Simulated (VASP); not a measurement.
**Tl: phonons with PBE**

The system is Tl, a sheet with vacuum.

```
CELL_PARAMETERS angstrom
3.36652 0.00000 0.00000
-1.68326 2.91549 0.00000
0.00000 0.00000 29.46353
ATOMIC_POSITIONS crystal
Tl 0.00000 0.00000 0.23339
Tl 0.00000 0.00000 0.34359
```

* Program: VASP 6.6.1
* Task: phonons
* Functional: PBE
* Potentials or basis: VASP PAW PBE potentials, release 64 (Tl_d)
* Cutoff: 500 eV
* k mesh: 18 × 18 × 1
* Occupations: fermi-dirac, width 0.15 eV
* Spin: no spin polarisation
* Dipole correction: yes
* Further INCAR settings: ALGO = Normal; EDIFF = 1e-08; NBANDS = 20; NELMDL = -8; IBRION = 6; POTIM = 0.015; NSW = 1

The highest phonon frequency at Γ is 54 cm⁻¹.

Phonon frequencies in cm⁻¹ (negative: imaginary):
| q point | frequencies |
| --- | --- |
| (0.000, 0.000, 0.000) | -12 -12 0 0 0 54 |

Run time: 13 min on 1 thread of Intel(R) Xeon(R) 6975P-C (Granite Rapids), on a shared host, peak memory 0.78 GiB.

Caveat: some modes are imaginary.
